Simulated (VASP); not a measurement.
Write the native input for VASP 6.6.1 that does the following.

```yaml
Task: single point
Functional: r2SCAN
Potentials_or_basis: VASP PAW PBE potentials, release 64 (Ga_d, N)
Cutoff: 520 eV
k_mesh: 6 × 8 × 3
Occupations: gaussian, width 0.05 eV
Spin: no spin polarisation
Dipole_correction: no
Further_INCAR_settings: ALGO = Normal; EDIFF = 1e-06; NBANDS = 66
```

GaN:

```
Ga N
1.0
     4.50700    0.00000    0.00000
     0.00000    2.25350   -2.25350
     0.00000    7.29083    7.29083
Ga N
6 6
Direct
  0.00000 0.00000 0.84997
  0.50000 0.50000 0.07726
  0.00000 0.00000 0.23180
  0.50000 0.50000 0.38634
  0.00000 0.00000 0.54089
  0.50000 0.50000 0.69543
  0.75000 0.00000 0.38634
  0.25000 0.50000 0.54089
  0.75000 0.00000 0.69543
  0.25000 0.50000 0.84997
  0.75000 0.00000 0.07726
  0.25000 0.50000 0.23180
```

This cell differs from its parent crystal: the distance across one plane changed.

One way to write it, as run:

POSCAR

```
GaN
1.0
    4.5070012150      0.0000000000      0.0000000000
    0.0000000000      2.2535006075     -2.2535006075
    0.0000000000      7.2908319084      7.2908319084
Ga N
6 6
Direct
    0.0000000000      0.0000000000      0.8499735110
    0.5000000000      0.5000000000      0.0772562698
    0.0000000000      0.0000000000      0.2317997180
    0.5000000000      0.5000000000      0.3863431663
    0.0000000000      0.0000000000      0.5408866145
    0.5000000000      0.5000000000      0.6954300628
    0.7500000000      0.0000000000      0.3863431663
    0.2500000000      0.5000000000      0.5408866145
    0.7500000000      0.0000000000      0.6954300628
    0.2500000000      0.5000000000      0.8499735110
    0.7500000000      0.0000000000      0.0772562698
    0.2500000000      0.5000000000      0.2317997180
```

INCAR.step1

```
PREC = Accurate
ENCUT = 520
ISMEAR = 0
SIGMA = 0.05
LREAL = F
LASPH = T
NELM = 60
NBANDS = 66
GGA = PE
ALGO = Normal
EDIFF = 1E-4
LWAVE = T
LCHARG = F
```

INCAR.step2

```
PREC = Accurate
ENCUT = 520
EDIFF = 1E-6
ISMEAR = 0
SIGMA = 0.05
LREAL = F
LASPH = T
NELM = 60
ALGO = Normal
ISIF = 2
LWAVE = F
LCHARG = T
METAGGA = R2SCAN
LMIXTAU = T
LELF = T
LVHAR = T
NBANDS = 66
ISTART = 1
```

KPOINTS

```
Automatic mesh
0
Gamma
  6 8 3
```

Potentials or basis: VASP PAW PBE potentials, release 64 (Ga_d, N).

Run with:

```console
$ cat potpaw_PBE.64/Ga_d/POTCAR potpaw_PBE.64/N/POTCAR > POTCAR
$ cp INCAR.step1 INCAR
$ mpirun -np 1 vasp_std > vasp.out
$ cp INCAR.step2 INCAR
$ mpirun -np 1 vasp_std > vasp.out
```

It gave:

```yaml
Pressure: -5.5 GPa
Largest_force: 1.578 eV/Å
Band_gap_on_the_k_mesh: 1.47 eV
```

Caveat: the cell differs from its parent crystal (the distance across one plane changed); the cell stands under tension; the PAW data sets were made with another functional, which shifts forces and pressure a little.

It took 22 min on 1 thread of Intel Xeon 8259CL, on a shared host, peak memory 0.45 GiB.
